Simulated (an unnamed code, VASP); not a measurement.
One calculation of ZnO, two programs

```
CELL_PARAMETERS angstrom
3.23050 0.00000 0.00000
-1.61525 2.79770 0.00000
0.00000 0.00000 5.20700
ATOMIC_POSITIONS crystal
Zn 0.33333 0.66667 0.00133
Zn 0.66667 0.33333 0.50133
O 0.33333 0.66667 0.38067
O 0.66667 0.33333 0.88067
```

Alike in both runs: functional PBE; k mesh 8 × 8 × 5; occupations gaussian, width 0.05 eV; no spin polarisation.

The unnamed code relaxed the structure, and its values are those at the end. VASP's run is a single point on that final structure, the one shown.

|  | VASP | unnamed code |
| --- | --- | --- |
| version | VASP 6.6.1 | unnamed code |
| potentials or method | VASP PAW PBE potentials, release 64 (Zn, O) | scalar-relativistic, plane waves, PAW |
| plane-wave cutoff (eV) | 520 | 420 |
| valence electrons in the cell | 36 | 36 |

```tsv
	VASP	unnamed code	unnamed code less VASP
pressure (GPa)	7.8	6.7	-1.16
```

With one functional, cell and mesh, what is left measures potentials, basis and numerics. The unnamed code's warnings: stress scf threshold loose.

How long it took:

- unnamed code: 3.9 s of wall time on 4 threads of an Arm Neoverse N1, started by `dft run input.yaml --threads 4 --pin off --max-ram 10240MiB --backend cpu --events-out ev --progress --plain --runs-dir out`.

Each run was timed once on a host shared with other jobs, which can slow it. The unnamed code's time covers its whole relaxation, of 4 steps. The unnamed code was a development build.
